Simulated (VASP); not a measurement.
# TaGaGe (P4/nmm) in VASP: a series of runs

The runs below take TaGaGe through single point, with PBE.

Program: VASP 6.6.1. These are calculated values, not measurements. Logs are shortened: lines on timing, memory, paths and dates and some standing lists are left out, and cuts for length are marked.

## Step 1: The cell of the first run

Symmetry: P4/nmm, No. 129, tetragonal system. Conventional cell: a = 3.270 Å, b = 3.270 Å, c = 8.246 Å, α = 90.00°, β = 90.00°, γ = 90.00°. Ta (site symmetry 4mm) has 5 Ge at 2.60 to 2.61 Å and 5 Ga at 2.77 to 2.93 Å and 4 Ta at 3.27 Å within 3.4 Å. Ga (site symmetry 4mm) has 8 Ga at 2.71 to 3.27 Å and 1 Ge at 2.72 Å and 5 Ta at 2.77 to 2.93 Å within 3.6 Å. Within 3.4 Å of Ge (site symmetry 4mm) lie 5 Ta at 2.60 to 2.61 Å and 8 Ge at 2.70 to 3.27 Å and 1 Ga at 2.72 Å.

## Step 2: Single point, PBE

Input file INCAR:

```
SYSTEM = TaGaGe
ALGO = Normal ; EDIFF = 1E-6
ENCUT = 500 ; GGA = PE
GGA_COMPAT = .FALSE. ; ISIF = 2
ISMEAR = -1 ; LASPH = .TRUE.
LCHARG = .TRUE. ; LELF = .TRUE.
LREAL = .FALSE. ; LVHAR = .TRUE.
LWAVE = .FALSE. ; NBANDS = 47
NELM = 120 ; PREC = Accurate
SIGMA = 0.1
```

Input file KPOINTS:

```
k-points
0
G
  6 6 3
  0 0 0
```

Input file POSCAR:

```
TaGaGe
1.0
    3.2703460000      0.0000000000      0.0000000000
    0.0000000000      3.2703460000      0.0000000000
    0.0000000000      0.0000000000      8.2459980000
Ta Ga Ge
2 2 2
Direct
    0.7500000000      0.7500000000      0.7306300000
    0.2500000000      0.2500000000      0.2693700000
    0.2500000000      0.2500000000      0.9146000000
    0.7500000000      0.7500000000      0.0854000000
    0.7500000000      0.7500000000      0.4152000000
    0.2500000000      0.2500000000      0.5848000000
```

Potentials or basis: VASP PAW PBE potentials, release 64 (Ta_pv, Ga_d, Ge_d).

On the command line:

```sh
$ cat potpaw_PBE.64/Ta_pv/POTCAR potpaw_PBE.64/Ga_d/POTCAR potpaw_PBE.64/Ge_d/POTCAR > POTCAR
$ mpirun -np 1 vasp_std > vasp.out
```

OUTCAR:

```text
SYSTEM = TaGaGe
   EDIFF = 1E-6
   ENCUT = 500
   GGA = PE
   ISIF = 2
   ISMEAR = -1
   LASPH = .TRUE.
   LREAL = .FALSE.
   NELM = 120
   PREC = Accurate

 ion  position               nearest neighbor table
   1  0.750  0.750  0.731-   5 2.60   6 2.61   6 2.61   6 2.61   6 2.61   3 2.77   3 2.77   3 2.77
                             3 2.77   4 2.93
   2  0.250  0.250  0.269-   6 2.60   5 2.61   5 2.61   5 2.61   5 2.61   4 2.77   4 2.77   4 2.77
                             4 2.77   3 2.93
   3  0.250  0.250  0.915-   4 2.71   4 2.71   4 2.71   4 2.71   6 2.72   1 2.77   1 2.77   1 2.77
                             1 2.77   2 2.93
   4  0.750  0.750  0.085-   3 2.71   3 2.71   3 2.71   3 2.71   5 2.72   2 2.77   2 2.77   2 2.77
                             2 2.77   1 2.93
   5  0.750  0.750  0.415-   1 2.60   2 2.61   2 2.61   2 2.61   2 2.61   6 2.70   6 2.70   6 2.70
                             6 2.70   4 2.72
   6  0.250  0.250  0.585-   2 2.60   1 2.61   1 2.61   1 2.61   1 2.61   5 2.70   5 2.70   5 2.70
                             5 2.70   3 2.72

  LATTYP: Found a simple tetragonal cell.
 ALAT       =     3.2703460000
 C/A-ratio  =     2.5214451315

  Lattice vectors:

 A1 = (   3.2703460000,   0.0000000000,   0.0000000000)
 A2 = (   0.0000000000,   3.2703460000,   0.0000000000)
 A3 = (   0.0000000000,   0.0000000000,   8.2459980000)

Analysis of symmetry for initial positions (statically):
=====================================================================
 Subroutine PRICEL returns:
 Original cell was already a primitive cell.

 Routine SETGRP: Setting up the symmetry group for a
 simple tetragonal supercell.

 Subroutine GETGRP returns: Found 16 space group operations
 (whereof  4 operations were pure point group operations)
 out of a pool of 16 trial point group operations.

The static configuration has the point symmetry C_2h.
 The point group associated with its full space group is D_4h.

Analysis of symmetry for dynamics (positions and initial velocities):
=====================================================================
 Subroutine PRICEL returns:
 Original cell was already a primitive cell.

 Routine SETGRP: Setting up the symmetry group for a
 simple tetragonal supercell.

 Subroutine GETGRP returns: Found 16 space group operations
 (whereof  4 operations were pure point group operations)
 out of a pool of 16 trial point group operations.

The dynamic configuration has the point symmetry C_2h.
 The point group associated with its full space group is D_4h.

[... 104 lines left out ...]
   NSW    =      0    number of steps for IOM
   IBRION =     -1    ionic relax: 0-MD 1-quasi-New 2-CG
   NFREE  =      0    steps in history (QN), initial steepest desc. (CG)
   ISIF   =      2    stress and relaxation
   ISYM   =      2    0-nonsym 1-usesym 2-fastsym
   POTIM  = 0.5000    time-step for ionic-motion
   TEBEG  =    0.0;   TEEND  =   0.0 temperature during run
   PSTRESS=    0.0 pullay stress
   NELECT =      76.0000    total number of electrons
   NUPDOWN=      -1.0000    fix difference up-down
   EMIN   =  10.00;   EMAX   =-10.00  energy-range for DOS
   EFERMI =   0.00;   METHOD = LEGACY
   ISMEAR =    -1;   SIGMA  =   0.10  broadening in eV -4-tet -1-fermi 0-gaus
   EFERMI_NEDOS =   21; number of points for ismear=-14 and -15
   IALGO  =     38    algorithm
   IMIX   =      4    mixing-type and parameters
     AMIX     =   0.40;   BMIX     =  1.00
     AMIX_MAG =   1.60;   BMIX_MAG =  1.00
  volume/ion in A,a.u.               =      14.70        99.19
  Fermi-wavevector in a.u.,A,eV,Ry     =   1.557887  2.943979 33.021481  2.427010
  Thomas-Fermi vector in A             =   2.661471
   LORBIT       =      0    0 simple, 1 ext, 2 COOP (PROOUT), +10 PAW based schemes
   GGA     = PE    functional components
   LHFCALC =     F    Hartree Fock is set to
   AEXX    =    0.0000 exact exchange contribution
   IVDW    =     0    specifies the selected vdW correction
   LEPSILON=     F    determine dielectric tensor
   LRPA    =     F    only Hartree local field effects (RPA)
 non-spin polarized calculation
  energy-cutoff  :      500.00
  volume of cell :       88.19
 maximum number of plane-waves:      2272
 NGX is ok and might be reduce to    24

 number of electron      76.0000028 magnetization

 Free energy of the ion-electron system (eV)
  ---------------------------------------------------
  ext. energy  EPLUGINS =         0.00000000
  ---------------------------------------------------
  free energy    TOTEN  =       -37.74337823 eV

  energy without entropy =      -37.63135064  energy(sigma->0) =      -37.68736443

 E-fermi :   7.8794     XC(G=0): -12.9056

 val. band max:        7.8754309684   @ k =   0.0000   0.0000   0.0000
 cond. band min:       7.9067220885   @ k =   0.5000   0.5000   0.3333
 fundamental gap:      0.0312911201
 Fermi energy:         7.8793806635

 k-point     1 :       0.0000    0.0000    0.0000
  band No.  band energies     occupation
      1     -25.9779      2.00000
      2     -25.9584      2.00000
      3     -25.7320      2.00000
      4     -25.7320      2.00000
      5     -25.7319      2.00000
      6     -25.7319      2.00000
[... 989 lines left out ...]
     46      13.4915      0.00000
     47      13.5289      0.00000

------------------------ aborting loop because EDIFF is reached ----------------------------------------

  FORCE on cell =-STRESS in cart. coord.  units (eV):
  Direction    XX          YY          ZZ          XY          YZ          ZX
  --------------------------------------------------------------------------------------
  -------------------------------------------------------------------------------------
  Total       12.4366863     12.4366863     18.2530688     -0.0000000      0.0000000      0.0000000
  in kB      225.9355817    225.9355817    331.6010084     -0.0000000      0.0000000      0.0000000
  external PRESSURE =     261.1573906 kB  Pullay stress =       0.0000000 kB

 VOLUME and BASIS-vectors are now :
 -----------------------------------------------------------------------------
  energy-cutoff  :      500.00
  volume of cell :       88.19
      direct lattice vectors                 reciprocal lattice vectors
     3.270346000  0.000000000  0.000000000     0.305778043  0.000000000  0.000000000
     0.000000000  3.270346000  0.000000000     0.000000000  0.305778043  0.000000000
     0.000000000  0.000000000  8.245998000     0.000000000  0.000000000  0.121270949

 POSITION                                       TOTAL-FORCE (eV/Angst)
 -----------------------------------------------------------------------------------
      2.45276      2.45276      6.02477         0.000000      0.000000      1.562998
      0.81759      0.81759      2.22122         0.000000      0.000000     -1.562998
      0.81759      0.81759      7.54179         0.000000      0.000000      0.401635
      2.45276      2.45276      0.70421        -0.000000      0.000000     -0.401635
      2.45276      2.45276      3.42374         0.000000     -0.000000     -0.241193
      0.81759      0.81759      4.82226        -0.000000      0.000000      0.241193
 -----------------------------------------------------------------------------------
    total drift:                                0.000000     -0.000000      0.000000

  FREE ENERGIE OF THE ION-ELECTRON SYSTEM (eV)
  ---------------------------------------------------
  free  energy   TOTEN  =       -37.7433782255 eV

  energy  without entropy=      -37.6313506420  energy(sigma->0) =      -37.68736443
```

OSZICAR:

```text
N       E                     dE             d eps       ncg     rms          rms(c)
DAV:   1     0.808719564418E+03    0.80872E+03   -0.35674E+04  2350   0.376E+03
DAV:   2     0.104962092006E+03   -0.70376E+03   -0.68107E+03  1880   0.912E+02
DAV:   3    -0.301948721493E+02   -0.13516E+03   -0.13151E+03  2031   0.235E+02
DAV:   4    -0.389248289894E+02   -0.87300E+01   -0.85434E+01  2304   0.647E+01
DAV:   5    -0.392168910542E+02   -0.29206E+00   -0.29125E+00  2309   0.121E+01    0.235E+01
DAV:   6    -0.379444909457E+02    0.12724E+01   -0.34520E+00  2480   0.110E+01    0.110E+01
DAV:   7    -0.377665550071E+02    0.17794E+00   -0.89164E-01  2316   0.667E+00    0.239E+00
DAV:   8    -0.377470718206E+02    0.19483E-01   -0.12149E-01  2353   0.175E+00    0.604E-01
DAV:   9    -0.377436608308E+02    0.34110E-02   -0.13395E-02  2185   0.863E-01    0.207E-01
DAV:  10    -0.377433477107E+02    0.31312E-03   -0.24426E-03  2331   0.303E-01    0.877E-02
DAV:  11    -0.377433745145E+02   -0.26804E-04   -0.27338E-04  2436   0.113E-01    0.277E-02
DAV:  12    -0.377433801559E+02   -0.56413E-05   -0.39879E-05  2400   0.468E-02    0.609E-03
DAV:  13    -0.377433780203E+02    0.21356E-05   -0.49983E-06  1886   0.179E-02    0.346E-03
DAV:  14    -0.377433782255E+02   -0.20525E-06   -0.36522E-07  1340   0.486E-03
   1 F= -.37743378E+02 E0= -.37687364E+02  d E =-.112028E+00
```

stdout:

```text
POSCAR found type information on POSCAR TaGaGe
 POSCAR found :  3 types and       6 ions
 scaLAPACK will be used
 LDA part: xc-table for (Slater+PW92), standard interpolation
 POSCAR, INCAR and KPOINTS ok, starting setup
 FFT: planning ... GRIDC
 FFT: planning ... GRID_SOFT
 FFT: planning ... GRID
 WAVECAR not read
 entering main loop
```

Wall time 1.7 min (1 thread of Intel Xeon 8481C, shared host); peak memory 0.22 GiB.

Results:

```yaml
Free_energy: -37.7434 eV
Pressure: 26.1 GPa
Largest_force: 1.563 eV/Å
Band_gap_on_the_k_mesh: zero (bands 38 and 39 overlap by 1.76 eV)
```

Forces in eV/Å, atoms in the order of the input:
```
Ta   0.000  0.000  1.563
Ta   0.000  0.000 -1.563
Ga   0.000  0.000  0.402
Ga   0.000  0.000 -0.402
Ge   0.000  0.000 -0.241
Ge   0.000  0.000  0.241
```

Stress tensor (GPa, compression positive):
```
22.59  0.00  0.00
 0.00 22.59  0.00
 0.00  0.00 33.16
```

Caveat: the stress differs along the axes, from 23 to 33 GPa; spin-orbit coupling is left out, which moves the levels of the heavy elements; forces of over 1 eV/Å act on the atoms, so gaps and moduli don't describe the material at rest.

## Step 3: Single point, PBE

Input file INCAR:

```
ALGO = Normal ; EDIFF = 1E-6
ENCUT = 500 ; GGA = PE
GGA_COMPAT = F ; ISIF = 2
ISMEAR = -1 ; LASPH = T
LCHARG = F ; LREAL = F
LWAVE = F ; NBANDS = 47
NELM = 120 ; PREC = Accurate
SIGMA = 0.1
```

Input file KPOINTS:

```
k-points
0
Gamma
  6 6 3
```

POSCAR is that of step 2.

Potentials or basis: VASP PAW PBE potentials, release 64 (Ta_pv, Ga_d, Ge_d).

On the command line:

```sh
$ cat potpaw_PBE.64/Ta_pv/POTCAR potpaw_PBE.64/Ga_d/POTCAR potpaw_PBE.64/Ge_d/POTCAR > POTCAR
$ mpirun -np 1 vasp_std > vasp.out
```

OUTCAR:

```text
EDIFF = 1E-6
   ENCUT = 500
   GGA = PE
   ISIF = 2
   ISMEAR = -1
   LASPH = T
   LREAL = F
   NELM = 120
   PREC = Accurate

 ion  position               nearest neighbor table
   1  0.750  0.750  0.731-   5 2.60   6 2.61   6 2.61   6 2.61   6 2.61   3 2.77   3 2.77   3 2.77
                             3 2.77   4 2.93
   2  0.250  0.250  0.269-   6 2.60   5 2.61   5 2.61   5 2.61   5 2.61   4 2.77   4 2.77   4 2.77
                             4 2.77   3 2.93
   3  0.250  0.250  0.915-   4 2.71   4 2.71   4 2.71   4 2.71   6 2.72   1 2.77   1 2.77   1 2.77
                             1 2.77   2 2.93
   4  0.750  0.750  0.085-   3 2.71   3 2.71   3 2.71   3 2.71   5 2.72   2 2.77   2 2.77   2 2.77
                             2 2.77   1 2.93
   5  0.750  0.750  0.415-   1 2.60   2 2.61   2 2.61   2 2.61   2 2.61   6 2.70   6 2.70   6 2.70
                             6 2.70   4 2.72
   6  0.250  0.250  0.585-   2 2.60   1 2.61   1 2.61   1 2.61   1 2.61   5 2.70   5 2.70   5 2.70
                             5 2.70   3 2.72

  LATTYP: Found a simple tetragonal cell.
 ALAT       =     3.2703460000
 C/A-ratio  =     2.5214451315

  Lattice vectors:

 A1 = (   3.2703460000,   0.0000000000,   0.0000000000)
 A2 = (   0.0000000000,   3.2703460000,   0.0000000000)
 A3 = (   0.0000000000,   0.0000000000,   8.2459980000)

Analysis of symmetry for initial positions (statically):
=====================================================================
 Subroutine PRICEL returns:
 Original cell was already a primitive cell.

 Routine SETGRP: Setting up the symmetry group for a
 simple tetragonal supercell.

 Subroutine GETGRP returns: Found 16 space group operations
 (whereof  4 operations were pure point group operations)
 out of a pool of 16 trial point group operations.

The static configuration has the point symmetry C_2h.
 The point group associated with its full space group is D_4h.

Analysis of symmetry for dynamics (positions and initial velocities):
=====================================================================
[... 137 lines left out ...]
  Thomas-Fermi vector in A             =   2.661471
   LORBIT       =      0    0 simple, 1 ext, 2 COOP (PROOUT), +10 PAW based schemes
   GGA     = PE    functional components
   LHFCALC =     F    Hartree Fock is set to
   AEXX    =    0.0000 exact exchange contribution
   IVDW    =     0    specifies the selected vdW correction
   LEPSILON=     F    determine dielectric tensor
   LRPA    =     F    only Hartree local field effects (RPA)
 non-spin polarized calculation
  energy-cutoff  :      500.00
  volume of cell :       88.19
 maximum number of plane-waves:      2272
 NGX is ok and might be reduce to    24

 number of electron      76.0000028 magnetization

 Free energy of the ion-electron system (eV)
  ---------------------------------------------------
  ext. energy  EPLUGINS =         0.00000000
  ---------------------------------------------------
  free energy    TOTEN  =       -37.74337823 eV

  energy without entropy =      -37.63135064  energy(sigma->0) =      -37.68736443

 E-fermi :   7.8794     XC(G=0): -12.9056

 val. band max:        7.8754309684   @ k =   0.0000   0.0000   0.0000
 cond. band min:       7.9067220885   @ k =   0.5000   0.5000   0.3333
 fundamental gap:      0.0312911201
 Fermi energy:         7.8793806635

 k-point     1 :       0.0000    0.0000    0.0000
  band No.  band energies     occupation
      1     -25.9779      2.00000
      2     -25.9584      2.00000
      3     -25.7320      2.00000
      4     -25.7320      2.00000
      5     -25.7319      2.00000
      6     -25.7319      2.00000
[... 989 lines left out ...]
     46      13.4915      0.00000
     47      13.5289      0.00000

------------------------ aborting loop because EDIFF is reached ----------------------------------------

  FORCE on cell =-STRESS in cart. coord.  units (eV):
  Direction    XX          YY          ZZ          XY          YZ          ZX
  --------------------------------------------------------------------------------------
  -------------------------------------------------------------------------------------
  Total       12.4366863     12.4366863     18.2530688     -0.0000000      0.0000000      0.0000000
  in kB      225.9355817    225.9355817    331.6010084     -0.0000000      0.0000000      0.0000000
  external PRESSURE =     261.1573906 kB  Pullay stress =       0.0000000 kB

 VOLUME and BASIS-vectors are now :
 -----------------------------------------------------------------------------
  energy-cutoff  :      500.00
  volume of cell :       88.19
      direct lattice vectors                 reciprocal lattice vectors
     3.270346000  0.000000000  0.000000000     0.305778043  0.000000000  0.000000000
     0.000000000  3.270346000  0.000000000     0.000000000  0.305778043  0.000000000
     0.000000000  0.000000000  8.245998000     0.000000000  0.000000000  0.121270949

 POSITION                                       TOTAL-FORCE (eV/Angst)
 -----------------------------------------------------------------------------------
      2.45276      2.45276      6.02477         0.000000      0.000000      1.562998
      0.81759      0.81759      2.22122         0.000000      0.000000     -1.562998
      0.81759      0.81759      7.54179         0.000000      0.000000      0.401635
      2.45276      2.45276      0.70421        -0.000000      0.000000     -0.401635
      2.45276      2.45276      3.42374         0.000000     -0.000000     -0.241193
      0.81759      0.81759      4.82226        -0.000000      0.000000      0.241193
 -----------------------------------------------------------------------------------
    total drift:                                0.000000     -0.000000      0.000000

  FREE ENERGIE OF THE ION-ELECTRON SYSTEM (eV)
  ---------------------------------------------------
  free  energy   TOTEN  =       -37.7433782255 eV

  energy  without entropy=      -37.6313506420  energy(sigma->0) =      -37.68736443
```

It used 68 s of CPU time on 1 thread of Intel Xeon 8481C (shared host).

What came out:

```yaml
Free_energy: -37.7434 eV
Pressure: 26.1 GPa
Largest_force: 1.563 eV/Å
Band_gap_on_the_k_mesh: zero (bands 38 and 39 overlap by 1.76 eV)
```

Forces in eV/Å, atoms in the order of the input:
```
Ta   0.000  0.000  1.563
Ta   0.000  0.000 -1.563
Ga   0.000  0.000  0.402
Ga   0.000  0.000 -0.402
Ge   0.000  0.000 -0.241
Ge   0.000  0.000  0.241
```

Levels at points of the mesh, in eV from the Fermi level:
| k point | band 35 | band 36 | band 37 | band 38 | band 39 | band 40 | band 41 | band 42 |
| --- | --- | --- | --- | --- | --- | --- | --- | --- |
| (0.00, 0.00, 0.00) | -1.30 | 0.00 | 1.38 | 1.38 | 1.67 | 1.67 | 2.83 | 2.89 |
| (0.50, 0.00, 0.00) | -0.96 | -0.96 | -0.80 | -0.80 | 1.68 | 1.68 | 3.84 | 3.84 |
| (0.50, 0.50, 0.00) | -2.55 | -2.55 | -1.47 | -1.47 | 0.37 | 0.37 | 4.65 | 4.65 |

Caveat: the stress differs along the axes, from 23 to 33 GPa; spin-orbit coupling is left out, which moves the levels of the heavy elements; forces of over 1 eV/Å act on the atoms, so gaps and moduli don't describe the material at rest.

The gap in the log of VASP goes by the Fermi energy; the results here count the filled bands.